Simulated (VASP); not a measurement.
# Ag (Fm-3m) in VASP: notebook

The runs below take Ag through single point, relaxation of cell and atoms, with PBE+D3(BJ).

Everything below comes from runs of VASP 6.6.1. Logs are shortened: lines on timing, memory, paths and dates and some standing lists are left out, and cuts for length are marked.

### Step 1. The cell of the first run

It takes space group Fm-3m (No. 225, cubic). Conventional cell: a = 4.060 Å, b = 4.060 Å, c = 4.060 Å, α = 90.00°, β = 90.00°, γ = 90.00°. Within 3.8 Å of Ag (site symmetry m-3m) lie 12 Ag at 2.87 Å.

### Step 2. Single point, PBE+D3(BJ)

The input, INCAR:

```
PREC = Accurate
ENCUT = 500
EDIFF = 1E-6
ISMEAR = 0
SIGMA = 0.1
LREAL = False
LASPH = True
NELM = 120
ALGO = Normal
ISIF = 2
LWAVE = False
LCHARG = True
GGA = PE
IVDW = 12
LELF = True
LVHAR = True
NBANDS = 12
GGA_COMPAT = False
```

The input, KPOINTS:

```
Automatic mesh
0
Gamma
  8 8 8
```

The input, POSCAR:

```
Ag
1.0
    0.0000000000      2.0300000000      2.0300000000
    2.0300000000      0.0000000000      2.0300000000
    2.0300000000      2.0300000000      0.0000000000
Ag
1
Direct
    0.0000000000      0.0000000000      0.0000000000
```

Potentials or basis: VASP PAW PBE potentials, release 64 (Ag).

The run is started by

```sh
$ cat potpaw_PBE.64/Ag/POTCAR > POTCAR
$ mpirun -np 1 vasp_std > vasp.out
```

OUTCAR:

```text
PREC = Accurate
   ENCUT = 500
   EDIFF = 1E-6
   ISMEAR = 0
   LREAL = False
   LASPH = True
   NELM = 120
   ISIF = 2
   GGA = PE
   IVDW = 12
 IVDW          = 12

 ion  position               nearest neighbor table
   1  0.000  0.000  0.000-

  LATTYP: Found a face centered cubic cell.
 ALAT       =     4.0600000000

  Lattice vectors:

 A1 = (   0.0000000000,   2.0300000000,   2.0300000000)
 A2 = (   2.0300000000,   0.0000000000,   2.0300000000)
 A3 = (   2.0300000000,   2.0300000000,   0.0000000000)

Analysis of symmetry for initial positions (statically):
=====================================================================
 Subroutine PRICEL returns:
 Original cell was already a primitive cell.

 Routine SETGRP: Setting up the symmetry group for a
 face centered cubic supercell.

 Subroutine GETGRP returns: Found 48 space group operations
 (whereof 48 operations were pure point group operations)
 out of a pool of 48 trial point group operations.

The static configuration has the point symmetry O_h .

Analysis of symmetry for dynamics (positions and initial velocities):
=====================================================================
 Subroutine PRICEL returns:
 Original cell was already a primitive cell.

 Routine SETGRP: Setting up the symmetry group for a
 face centered cubic supercell.

 Subroutine GETGRP returns: Found 48 space group operations
 (whereof 48 operations were pure point group operations)
 out of a pool of 48 trial point group operations.

The dynamic configuration has the point symmetry O_h .

 Subroutine INISYM returns: Found 48 space group operations
 (whereof 48 operations are pure point group operations),
 and found     1 'primitive' translations

----------------------------------------------------------------------------------------

                                     Primitive cell

  volume of cell :      16.7309

  direct lattice vectors                    reciprocal lattice vectors
     0.000000000  2.030000000  2.030000000    -0.246305419  0.246305419  0.246305419
     2.030000000  0.000000000  2.030000000     0.246305419 -0.246305419  0.246305419
     2.030000000  2.030000000  0.000000000     0.246305419  0.246305419 -0.246305419

  length of vectors
     2.870853532  2.870853532  2.870853532     0.426613499  0.426613499  0.426613499

  position of ions in fractional coordinates (direct lattice)
     0.000000000  0.000000000  0.000000000

  ion indices of the primitive-cell ions
   primitive index   ion index
                 1           1

----------------------------------------------------------------------------------------

 KPOINTS: Automatic mesh

Automatic generation of k-mesh.
 Grid dimensions read from file:
 generate k-points for:    8    8    8

 Generating k-lattice:

  Cartesian coordinates                     Fractional coordinates (reciprocal lattice)
    -0.030788177  0.030788177  0.030788177     0.125000000  0.000000000  0.000000000
     0.030788177 -0.030788177  0.030788177     0.000000000  0.125000000  0.000000000
     0.030788177  0.030788177 -0.030788177     0.000000000  0.000000000  0.125000000

  Length of vectors
     0.053326687  0.053326687  0.053326687

  Shift w.r.t. Gamma in fractional coordinates (k-lattice)
     0.000000000  0.000000000  0.000000000

 Subroutine IBZKPT returns following result:
 ===========================================

 Found     29 irreducible k-points:

 Following reciprocal coordinates:
            Coordinates               Weight
  0.000000  0.000000  0.000000      1.000000
  0.125000  0.000000  0.000000      8.000000
  0.250000  0.000000  0.000000      8.000000
  0.375000  0.000000  0.000000      8.000000
  0.500000  0.000000  0.000000      4.000000
  0.125000  0.125000  0.000000      6.000000
[... 16 lines left out ...]
  0.500000  0.250000  0.125000     48.000000
 -0.375000  0.250000  0.125000     24.000000
 [... further k-points ...]
   k-points           NKPTS =     29   k-points in BZ     NKDIM =     29   number of bands    NBANDS=     12
   number of dos      NEDOS =    301   number of ions     NIONS =      1
   total plane-waves  NPLWV =  13824
   dimension x,y,z NGX =    24 NGY =   24 NGZ =   24
   dimension x,y,z NGXF=    48 NGYF=   48 NGZF=   48
   ions per type =               1
   NGX,Y,Z   is equivalent  to a cutoff of  13.90, 13.90, 13.90 a.u.
   NGXF,Y,Z  is equivalent  to a cutoff of  27.80, 27.80, 27.80 a.u.
 SYSTEM =  unknown system
   PREC   = accura    normal or accurate (medium, high low for compatibility)
   ISTART =      0    job   : 0-new  1-cont  2-samecut
   ICHARG =      2    charge: 1-file 2-atom 10-const
   ISPIN  =      1    spin polarized calculation?
   LNONCOLLINEAR =      F non collinear calculations
   LSORBIT =      F    spin-orbit coupling
   LASPH  =      T    aspherical Exc in radial PAW
   ENCUT  =  500.0 eV  36.75 Ry    6.06 a.u.   5.23  5.23  5.23*2*pi/ulx,y,z
   NELM   =    120;   NELMIN=  2; NELMDL= -5     # of ELM steps
   EDIFF  = 0.1E-05   stopping-criterion for ELM
   LREAL  =      F    real-space projection
   EDIFFG = 0.1E-04   stopping-criterion for IOM
   NSW    =      0    number of steps for IOM
   IBRION =     -1    ionic relax: 0-MD 1-quasi-New 2-CG
   NFREE  =      0    steps in history (QN), initial steepest desc. (CG)
   ISIF   =      2    stress and relaxation
   ISYM   =      2    0-nonsym 1-usesym 2-fastsym
   POTIM  = 0.5000    time-step for ionic-motion
   TEBEG  =    0.0;   TEEND  =   0.0 temperature during run
   PSTRESS=    0.0 pullay stress
   NELECT =      11.0000    total number of electrons
   NUPDOWN=      -1.0000    fix difference up-down
   EMIN   =  10.00;   EMAX   =-10.00  energy-range for DOS
   EFERMI =   0.00;   METHOD = LEGACY
   ISMEAR =     0;   SIGMA  =   0.10  broadening in eV -4-tet -1-fermi 0-gaus
   EFERMI_NEDOS =   21; number of points for ismear=-14 and -15
   IALGO  =     38    algorithm
   IMIX   =      4    mixing-type and parameters
     AMIX     =   0.40;   BMIX     =  1.00
     AMIX_MAG =   1.60;   BMIX_MAG =  1.00
  volume/ion in A,a.u.               =      16.73       112.91
  Fermi-wavevector in a.u.,A,eV,Ry     =   1.423529  2.690080 27.571324  2.026435
  Thomas-Fermi vector in A             =   2.544117
   LORBIT       =      0    0 simple, 1 ext, 2 COOP (PROOUT), +10 PAW based schemes
   GGA     = PE    functional components
   LHFCALC =     F    Hartree Fock is set to
   AEXX    =    0.0000 exact exchange contribution
   IVDW    =    12    specifies the selected vdW correction
   LEPSILON=     F    determine dielectric tensor
   LRPA    =     F    only Hartree local field effects (RPA)
 non-spin polarized calculation
 Gauss-broadening in eV      SIGMA  =   0.10
  energy-cutoff  :      500.00
  volume of cell :       16.73
 maximum number of plane-waves:       444
 NGX is ok and might be reduce to    24

 number of electron      11.0000000 magnetization

 Free energy of the ion-electron system (eV)
  ---------------------------------------------------
  ext. energy  EPLUGINS =         0.00000000
  ---------------------------------------------------
  free energy    TOTEN  =        -2.66547071 eV

  energy without entropy =       -2.66243684  energy(sigma->0) =       -2.66395377

 E-fermi :   8.5166     XC(G=0): -12.3219

 val. band max:        8.4420610983   @ k =   0.5000   0.2500   0.1250
 cond. band min:       8.9327378685   @ k =   0.5000   0.3750   0.1250
 fundamental gap:      0.4906767702
 Fermi energy:         8.5166260525

 k-point     1 :       0.0000    0.0000    0.0000
  band No.  band energies     occupation
      1       0.7886      2.00000
      2       3.8276      2.00000
      3       3.8276      2.00000
      4       3.8276      2.00000
      5       4.8978      2.00000
      6       4.8978      2.00000
      7      24.7614      0.00000
      8      28.4519      0.00000
      9      28.4519      0.00000
     10      28.4519      0.00000
     11      33.3035      0.00000
     12      34.5769      0.00000

 k-point     2 :       0.1250    0.0000    0.0000
  band No.  band energies     occupation
      1       1.2669      2.00000
      2       3.7355      2.00000
      3       3.9493      2.00000
      4       3.9493      2.00000
      5       4.8617      2.00000
      6       4.8617      2.00000
      7      24.3629      0.00000
      8      25.9431      0.00000
      9      28.6507      0.00000
     10      28.6507      0.00000
     11      32.3942      0.00000
     12      33.8500      0.00000

 k-point     3 :       0.2500    0.0000    0.0000
  band No.  band energies     occupation
      1       2.1889      2.00000
      2       4.0339      2.00000
      3       4.0339      2.00000
      4       4.0631      2.00000
      5       5.0249      2.00000
      6       5.0249      2.00000
      7      19.9868      0.00000
      8      25.3788      0.00000
      9      28.5959      0.00000
     10      28.5959      0.00000
     11      31.8016      0.00000
     12      32.2115      0.00000
[... 286 lines left out ...]
 k-point    23 :       0.5000    0.2500    0.1250
  band No.  band energies     occupation
      1       2.9208      2.00000
      2       3.5064      2.00000
      3       3.8559      2.00000
      4       4.6292      2.00000
      5       5.4204      2.00000
      6       8.4421      1.70835
      7      16.1787      0.00000
      8      20.6266      0.00000
      9      22.9558      0.00000
     10      27.9712      0.00000
     11      31.4866      0.00000
     12      35.0356      0.00000

 k-point    24 :      -0.3750    0.2500    0.1250
  band No.  band energies     occupation
      1       2.8634      2.00000
      2       3.3574      2.00000
      3       4.2671      2.00000
      4       4.4470      2.00000
      5       5.6415      2.00000
      6      11.0089      0.00000
      7      12.7466      0.00000
      8      21.2876      0.00000
      9      21.4095      0.00000
     10      27.3481      0.00000
     11      32.1930      0.00000
     12      36.2362      0.00000

 [... further k-points ...]

------------------------ aborting loop because EDIFF is reached ----------------------------------------

 Edisp (eV)   -0.60054

 E8    (eV) :    -0.2625

  FORCE on cell =-STRESS in cart. coord.  units (eV):
  Direction    XX          YY          ZZ          XY          YZ          ZX
  --------------------------------------------------------------------------------------
  -------------------------------------------------------------------------------------
  Total       0.16382     0.16382     0.16382    -0.00000    -0.00000     0.00000
  in kB      15.68775    15.68775    15.68775    -0.00000    -0.00000     0.00000
  external pressure =       15.69 kB  Pullay stress =        0.00 kB

 VOLUME and BASIS-vectors are now :
 -----------------------------------------------------------------------------
  energy-cutoff  :      500.00
  volume of cell :       16.73
      direct lattice vectors                 reciprocal lattice vectors
     0.000000000  2.030000000  2.030000000    -0.246305419  0.246305419  0.246305419
     2.030000000  0.000000000  2.030000000     0.246305419 -0.246305419  0.246305419
     2.030000000  2.030000000  0.000000000     0.246305419  0.246305419 -0.246305419

 POSITION                                       TOTAL-FORCE (eV/Angst)
 -----------------------------------------------------------------------------------
      0.00000      0.00000      0.00000         0.000000      0.000000      0.000000
 -----------------------------------------------------------------------------------
    total drift:                               -0.000000      0.000000     -0.000000

  FREE ENERGIE OF THE ION-ELECTRON SYSTEM (eV)
  ---------------------------------------------------
  free  energy   TOTEN  =        -3.2660104525 eV

  energy  without entropy=       -3.2629765833  energy(sigma->0) =       -3.26449352
```

Run time: 5.9 s. Hardware: 1 thread of Intel Xeon (Emerald Rapids), shared host; peak memory 0.15 GiB.

Results:

| Item | Value |
| --- | --- |
| Free energy | -3.2660 eV |
| Pressure | 1.6 GPa |
| Band gap on the k mesh | zero (an odd number of electrons rules out a gap without spin polarisation) |
| Dispersion energy per atom | -0.601 eV |

### Step 3. Relaxation of cell and atoms, PBE+D3(BJ)

The input, INCAR:

```
ALGO     = Normal         # electronic algorithm
EDIFF    = 1E-7           # SCF threshold, eV
EDIFFG   = -0.002         # ionic threshold
ENCUT    = 500            # plane-wave cutoff, eV
GGA      = PE             # functional
GGA_COMPAT= F            
IBRION   = 2              # ionic algorithm
ISIF     = 3              # what is computed and relaxed
ISMEAR   = 0              # smearing method
IVDW     = 12             # dispersion correction
LASPH    = T              # aspherical terms in the spheres
LCHARG   = F              # write CHGCAR
LREAL    = F              # projectors in reciprocal space
LWAVE    = F              # write WAVECAR
NELM     = 120            # most SCF steps
NELMIN   = 4            
NSW      = 100            # ionic steps
PREC     = Accurate       # precision mode
SIGMA    = 0.1            # smearing width, eV
```

The input, KPOINTS:

```
k-points
0
Gamma
  18 18 18
```

POSCAR is that of step 2.

Potentials or basis: VASP PAW PBE potentials, release 64 (Ag).

The run is started by

```sh
$ cat potpaw_PBE.64/Ag/POTCAR > POTCAR
$ mpirun -np 1 vasp_std > vasp.out
```

OUTCAR:

```text
EDIFF = 1E-7
   EDIFFG = -0.002
   ENCUT = 500
   GGA = PE
   IBRION = 2
   ISIF = 3
   ISMEAR = 0
   IVDW = 12
   LASPH = T
   LREAL = F
   NELM = 120
   NELMIN = 4
   NSW = 100
   PREC = Accurate
 IVDW          = 12

 ion  position               nearest neighbor table
   1  0.000  0.000  0.000-

  LATTYP: Found a face centered cubic cell.
 ALAT       =     4.0600000000

  Lattice vectors:

 A1 = (   0.0000000000,   2.0300000000,   2.0300000000)
 A2 = (   2.0300000000,   0.0000000000,   2.0300000000)
 A3 = (   2.0300000000,   2.0300000000,   0.0000000000)

Analysis of symmetry for initial positions (statically):
=====================================================================
 Subroutine PRICEL returns:
 Original cell was already a primitive cell.

 Routine SETGRP: Setting up the symmetry group for a
 face centered cubic supercell.

[... 247 lines left out ...]
  ---------------------------------------------------
  ext. energy  EPLUGINS =         0.00000000
  ---------------------------------------------------
  free energy    TOTEN  =        -2.70433841 eV

  energy without entropy =       -2.70336500  energy(sigma->0) =       -2.70385170

 E-fermi :   8.5478     XC(G=0): -12.2721

 val. band max:        8.5094081045   @ k =   0.5000   0.1667   0.0556
 cond. band min:       8.6877436689   @ k =   0.5000   0.3333   0.1111
 fundamental gap:      0.1783355644
 Fermi energy:         8.5478085370

 k-point     1 :       0.0000    0.0000    0.0000
  band No.  band energies     occupation
      1       0.7312      2.00000
      2       3.7322      2.00000
      3       3.7322      2.00000
      4       3.7322      2.00000
      5       4.7855      2.00000
      6       4.7855      2.00000
      7      24.6231      0.00000
      8      28.2634      0.00000
      9      28.2634      0.00000
[... 265 lines left out ...]
 k-point    24 :      -0.2222    0.0556    0.0000
  band No.  band energies     occupation
      1       2.1546      2.00000
      2       3.7393      2.00000
      3       3.9807      2.00000
      4       3.9993      2.00000
      5       4.7362      2.00000
      6       5.1091      2.00000
      7      20.2236      0.00000
      8      24.8736      0.00000
      9      27.3234      0.00000

 [... further k-points ...]

------------------------ aborting loop because EDIFF is reached ----------------------------------------

 Edisp (eV)   -0.59529

 E8    (eV) :    -0.2602
[... 24 lines left out ...]
  FREE ENERGIE OF THE ION-ELECTRON SYSTEM (eV)
  ---------------------------------------------------
  free  energy   TOTEN  =        -3.2996263769 eV

  energy  without entropy=       -3.2986529684  energy(sigma->0) =       -3.29913967

 reached required accuracy - stopping structural energy minimisation
```

OSZICAR:

```text
N       E                     dE             d eps       ncg     rms          rms(c)
DAV:   1     0.440301138031E+02    0.44030E+02   -0.55930E+03  3606   0.107E+03
[... 21 lines left out ...]
       N       E                     dE             d eps       ncg     rms          rms(c)
DAV:   1    -0.271025637050E+01   -0.23083E-02   -0.11139E-01  3559   0.412E+00    0.494E-01
DAV:   2    -0.270449213214E+01    0.57642E-02   -0.25792E-02  3553   0.175E+00    0.151E-01
DAV:   3    -0.270436295695E+01    0.12918E-03   -0.32641E-04  3616   0.181E-01    0.101E-01
DAV:   4    -0.270433846067E+01    0.24496E-04   -0.52062E-05  3716   0.667E-02    0.650E-03
DAV:   5    -0.270433830947E+01    0.15120E-06   -0.39125E-07  3694   0.684E-03    0.334E-03
DAV:   6    -0.270433840791E+01   -0.98442E-07   -0.10286E-07  3653   0.273E-03
   3 F= -.32996264E+01 E0= -.32991397E+01  d E =-.429312E-03
```

It took 78 s on 1 thread of AMD EPYC (Zen 3), shared host; peak memory 0.15 GiB.

What came out:

```
Free energy                           : -3.2996 eV
Relaxed volume                        : 16.87 Å³/atom
Relaxed cell                          : a = 2.879 Å, b = 2.879 Å, c = 2.879 Å, α = 60.00°, β = 60.00°, γ = 60.00°
Space group after relaxing (to 0.1 Å) : Fm-3m (No. 225)
Energy gained by relaxing             : 0.4 meV/atom
Ionic steps                           : 3
Pressure after relaxing               : 0.0 GPa
Band gap on the k mesh                : zero (an odd number of electrons rules out a gap without spin polarisation)
Dispersion energy per atom            : -0.595 eV
```

The path:
| step | energy change (eV) | largest force (eV/Å) | pressure (GPa) | volume (Å³) |
| --- | --- | --- | --- | --- |
| 1 | 0.0000 | 0.0000 | 0.98 | 16.73 |
| 2 | -0.0002 | 0.0000 | -0.67 | 16.98 |
| 3 | -0.0004 | 0.0000 | 0.01 | 16.87 |

Final structure:
```yaml
crystal:
  lattice:
    - [0.00000, 2.03576, 2.03576]
    - [2.03576, 0.00000, 2.03576]
    - [2.03576, 2.03576, 0.00000]
  atoms:
    - { symbol: Ag, position: [0.00000, 0.00000, 0.00000] }
```

Levels at points of the mesh, in eV from the Fermi level:
```tsv
k point	band 3	band 4	band 5	band 6	band 7	band 8	band 9
(0.00, 0.00, 0.00)	-4.82	-4.82	-3.76	-3.76	16.08	19.72	19.72
(0.50, 0.00, 0.00)	-4.84	-2.95	-2.95	-0.40	3.69	15.31	18.01
(0.50, 0.50, 0.00)	-2.99	-2.74	-2.74	1.62	6.85	10.75	10.75
```

The gap in the log of VASP goes by the Fermi energy; the results here count the filled bands.